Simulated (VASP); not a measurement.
# Te3W in VASP: notebook, part 2 of 2

VASP 6.6.1. Earlier steps stand in the parts before.

## 3. Single point, PBE

This run uses another cell than the first one, of 22.86 Å³/atom.

INCAR

```
PREC     = Accurate       # precision mode
ENCUT    = 500            # plane-wave cutoff, eV
EDIFF    = 1E-6           # SCF threshold, eV
ISMEAR   = 0              # smearing method
SIGMA    = 0.1            # smearing width, eV
LREAL    = F              # projectors in reciprocal space
LASPH    = T              # aspherical terms in the spheres
NELM     = 120            # most SCF steps
ALGO     = Normal         # electronic algorithm
ISIF     = 2              # what is computed and relaxed
LWAVE    = F              # write WAVECAR
LCHARG   = F              # write CHGCAR
GGA      = PE             # functional
NBANDS   = 24             # bands
GGA_COMPAT= F
```

KPOINTS

```
Automatic mesh
0
Gamma
  12 12 12
```

POSCAR

```
Te3W
1.0
    0.0000000000      3.5756343631      3.5756343631
    3.5756343631      0.0000000000      3.5756343631
    3.5756343631      3.5756343631      0.0000000000
Te W
3 1
Direct
    0.5000000000      0.5000000000      0.5000000000
    0.2500000000      0.2500000000      0.2500000000
    0.7500000000      0.7500000000      0.7500000000
    0.0000000000      0.0000000000      0.0000000000
```

Potentials or basis: VASP PAW PBE potentials, release 64 (Te, W_sv).

On the command line:

```
$ cat potpaw_PBE.64/Te/POTCAR potpaw_PBE.64/W_sv/POTCAR > POTCAR
$ mpirun -np 1 vasp_std > vasp.out
```

OUTCAR:

```text
PREC = Accurate
   ENCUT = 500
   EDIFF = 1E-6
   ISMEAR = 0
   LREAL = F
   LASPH = T
   NELM = 120
   ISIF = 2
   GGA = PE

 ion  position               nearest neighbor table
   1  0.500  0.500  0.500-   2 3.10   2 3.10   2 3.10   3 3.10   3 3.10   3 3.10   3 3.10   2 3.10
                             4 3.58   4 3.58   4 3.58   4 3.58   4 3.58   4 3.58
   2  0.250  0.250  0.250-   4 3.10   4 3.10   4 3.10   1 3.10   1 3.10   1 3.10   4 3.10   1 3.10
                             3 3.58   3 3.58   3 3.58   3 3.58   3 3.58   3 3.58
   3  0.750  0.750  0.750-   1 3.10   1 3.10   1 3.10   4 3.10   4 3.10   4 3.10   4 3.10   1 3.10
                             2 3.58   2 3.58   2 3.58   2 3.58   2 3.58   2 3.58
   4  0.000  0.000  0.000-   3 3.10   3 3.10   3 3.10   2 3.10   2 3.10   2 3.10   3 3.10   2 3.10
                             1 3.58   1 3.58   1 3.58   1 3.58   1 3.58   1 3.58

  LATTYP: Found a face centered cubic cell.
 ALAT       =     7.1512687262

  Lattice vectors:

 A1 = (   0.0000000000,   3.5756343631,   3.5756343631)
 A2 = (   3.5756343631,   0.0000000000,   3.5756343631)
 A3 = (   3.5756343631,   3.5756343631,   0.0000000000)

Analysis of symmetry for initial positions (statically):
[... 178 lines left out ...]
 E-fermi :  10.2500     XC(G=0): -11.2322

 val. band max:       10.2469078355   @ k =  -0.2500   0.2500   0.0000
 cond. band min:      10.2619322575   @ k =   0.4167   0.1667   0.0000
 fundamental gap:      0.0150244219
 Fermi energy:        10.2500104189

 k-point     1 :       0.0000    0.0000    0.0000
  band No.  band energies     occupation
      1     -64.3607      2.00000
      2     -28.4929      2.00000
      3     -28.4929      2.00000
      4     -28.4929      2.00000
      5      -4.8377      2.00000
      6      -0.0855      2.00000
[... 637 lines left out ...]
     23      15.2721      0.00000
     24      15.7480      0.00000

 [... further k-points ...]

------------------------ aborting loop because EDIFF is reached ----------------------------------------

  FORCE on cell =-STRESS in cart. coord.  units (eV):
  Direction    XX          YY          ZZ          XY          YZ          ZX
  --------------------------------------------------------------------------------------
  -------------------------------------------------------------------------------------
  Total       -0.0442600     -0.0442600     -0.0442600      0.0000000     -0.0000000     -0.0000000
  in kB       -0.7755904     -0.7755904     -0.7755904      0.0000000     -0.0000000     -0.0000000
  external PRESSURE =      -0.7755904 kB  Pullay stress =       0.0000000 kB

 VOLUME and BASIS-vectors are now :
 -----------------------------------------------------------------------------
  energy-cutoff  :      500.00
  volume of cell :       91.43
      direct lattice vectors                 reciprocal lattice vectors
     0.000000000  3.575634363  3.575634363    -0.139835327  0.139835327  0.139835327
     3.575634363  0.000000000  3.575634363     0.139835327 -0.139835327  0.139835327
     3.575634363  3.575634363  0.000000000     0.139835327  0.139835327 -0.139835327

 POSITION                                       TOTAL-FORCE (eV/Angst)
 -----------------------------------------------------------------------------------
      3.57563      3.57563      3.57563         0.000000     -0.000000      0.000000
      1.78782      1.78782      1.78782        -0.000000     -0.000000     -0.000000
      5.36345      5.36345      5.36345         0.000000      0.000000      0.000000
      0.00000      0.00000      0.00000         0.000000     -0.000000      0.000000
 -----------------------------------------------------------------------------------
    total drift:                               -0.000000      0.000000      0.000000

  FREE ENERGIE OF THE ION-ELECTRON SYSTEM (eV)
  ---------------------------------------------------
  free  energy   TOTEN  =       -18.8803961856 eV

  energy  without entropy=      -18.8656174401  energy(sigma->0) =      -18.87300681
```

OSZICAR:

```text
N       E                     dE             d eps       ncg     rms          rms(c)
DAV:   1     0.210702557147E+03    0.21070E+03   -0.13644E+04  3472   0.120E+03
DAV:   2    -0.837762022702E+01   -0.21908E+03   -0.20812E+03  4168   0.294E+02
DAV:   3    -0.195158737661E+02   -0.11138E+02   -0.10727E+02  4368   0.592E+01
DAV:   4    -0.197144234020E+02   -0.19855E+00   -0.19820E+00  3752   0.870E+00
DAV:   5    -0.197181480678E+02   -0.37247E-02   -0.37243E-02  4320   0.135E+00    0.190E+01
DAV:   6    -0.199528081180E+02   -0.23466E+00   -0.49168E+00  3584   0.141E+01    0.114E+01
DAV:   7    -0.189673180304E+02    0.98549E+00   -0.30343E+00  3560   0.999E+00    0.710E+00
DAV:   8    -0.188803214930E+02    0.86997E-01   -0.33166E-01  3784   0.342E+00    0.305E+00
DAV:   9    -0.188811679962E+02   -0.84650E-03   -0.15581E-02  4192   0.665E-01    0.198E+00
DAV:  10    -0.188806127916E+02    0.55520E-03   -0.50449E-03  3888   0.495E-01    0.423E-01
DAV:  11    -0.188804066677E+02    0.20612E-03   -0.67741E-04  3816   0.176E-01    0.238E-01
DAV:  12    -0.188804090661E+02   -0.23984E-05   -0.37079E-05  4168   0.336E-02    0.158E-01
DAV:  13    -0.188804039536E+02    0.51125E-05   -0.40536E-06  3800   0.129E-02    0.559E-02
DAV:  14    -0.188803962096E+02    0.77440E-05   -0.86352E-06  3920   0.214E-02    0.118E-02
DAV:  15    -0.188803961856E+02    0.23969E-07   -0.12788E-06  2440   0.500E-03
   1 F= -.18880396E+02 E0= -.18873007E+02  d E =-.147787E-01
```

stdout:

```text
POSCAR found type information on POSCAR TeW
 POSCAR found :  2 types and       4 ions
 scaLAPACK will be used
 LDA part: xc-table for (Slater+PW92), standard interpolation
 POSCAR, INCAR and KPOINTS ok, starting setup
 FFT: planning ... GRIDC
 FFT: planning ... GRID_SOFT
 FFT: planning ... GRID
 WAVECAR not read
 entering main loop
```

Run time: 65 s. Hardware: 1 thread of Intel Xeon 6975P-C (Granite Rapids), shared host; peak memory 0.32 GiB.

What came out:

* Free energy: -18.8804 eV
* Pressure: -0.1 GPa
* Band gap on the k mesh: zero (bands 16 and 17 overlap by 1.76 eV)

Caveat: spin-orbit coupling is left out, which moves the levels of the heavy elements.

## 4. Relaxation of cell and atoms, PBE

INCAR

```
ALGO = Normal
EDIFF = 1E-7
EDIFFG = -0.01
ENCUT = 500
GGA = PE
GGA_COMPAT = F
IBRION = 2
ISIF = 3
ISMEAR = 0
LASPH = T
LCHARG = F
LREAL = F
LWAVE = F
NELM = 120
NELMIN = 4
NSW = 100
PREC = Accurate
SIGMA = 0.1
```

KPOINTS

```
k-points
0
Gamma
  12 12 12
```

POSCAR

```
Te3W
1.0
    0.0000000000      3.5797568101      3.5797568101
    3.5797568101      0.0000000000      3.5797568101
    3.5797568101      3.5797568101      0.0000000000
Te W
3 1
Direct
    0.5000000000      0.5000000000      0.5000000000
    0.2500000000      0.2500000000      0.2500000000
    0.7500000000      0.7500000000      0.7500000000
    0.0000000000      0.0000000000      0.0000000000
```

On the command line:

```
$ cat potpaw_PBE.64/Te/POTCAR potpaw_PBE.64/W_sv/POTCAR > POTCAR
$ mpirun -np 1 vasp_std > vasp.out
```

Wall time 2.4 min (1 thread of Intel Xeon 6975P-C (Granite Rapids), shared host); peak memory 0.33 GiB.

It converged, with:

```
Free energy                           : -18.8805 eV
Relaxed volume                        : 22.84 Å³/atom
Relaxed cell                          : a = 5.056 Å, b = 5.056 Å, c = 5.056 Å, α = 60.00°, β = 60.00°, γ = 60.00°
Space group after relaxing (to 0.1 Å) : Fm-3m (No. 225)
Energy gained by relaxing             : 0.1 meV/atom
Ionic steps                           : 3
Pressure after relaxing               : 0.0 GPa
Band gap on the k mesh                : zero (bands 16 and 17 overlap by 1.76 eV)
```

Step by step:
```csv
step,energy change (eV),largest force (eV/Å),pressure (GPa),volume (Å³)
1,0.0000,0.0000,-0.40,91.75
2,0.0000,0.0000,0.41,91.00
3,-0.0005,0.0000,0.01,91.37
```

Final structure:
```
CELL_PARAMETERS angstrom
0.00000 3.57479 3.57479
3.57479 0.00000 3.57479
3.57479 3.57479 0.00000
ATOMIC_POSITIONS crystal
Te 0.50000 0.50000 0.50000
Te 0.25000 0.25000 0.25000
Te 0.75000 0.75000 0.75000
W 0.00000 0.00000 0.00000
```

Levels at points of the mesh, in eV from the Fermi level:
```tsv
k point	band 13	band 14	band 15	band 16	band 17	band 18	band 19	band 20
(0.00, 0.00, 0.00)	-4.20	-1.40	-1.40	-0.65	-0.65	-0.65	1.53	1.94
(0.50, 0.00, 0.00)	-1.85	-1.85	-1.26	0.03	0.72	0.72	0.83	3.46
(0.50, 0.50, 0.00)	-1.10	-0.81	-0.63	0.30	0.40	1.01	1.01	1.55
```

Caveat: spin-orbit coupling is left out, which moves the levels of the heavy elements.

## 5. Overview

| task | cell | k mesh | gap on the mesh (eV) | pressure (GPa) |
| --- | --- | --- | --- | --- |
| single point | a = 5.064 Å, angles 120.1, 120.1, 89.9°, 4 atoms, atomic positions A | 6 × 6 × 6 | none | -0.1 |
| single point | a = 5.057 Å, angles 60.0°, 4 atoms, atomic positions B | 12 × 12 × 12 | none | -0.1 |
| relaxation of cell and atoms | relaxed from a = 5.063 Å, angles 60.0°, 4 atoms, atomic positions B | 12 × 12 × 12 | none | 0.0 |

Alike in all rows: level PBE; potentials or basis VASP PAW PBE potentials, release 64 (Te, W_sv); no spin polarisation; cutoff (eV) 500; smearing gaussian 0.1 eV.

Caveats: spin-orbit coupling is left out, which moves the levels of the heavy elements.

Total energies depend on the potentials used, so only differences within one code and one set of settings carry meaning.

The gap in the log of VASP goes by the Fermi energy; the results here count the filled bands.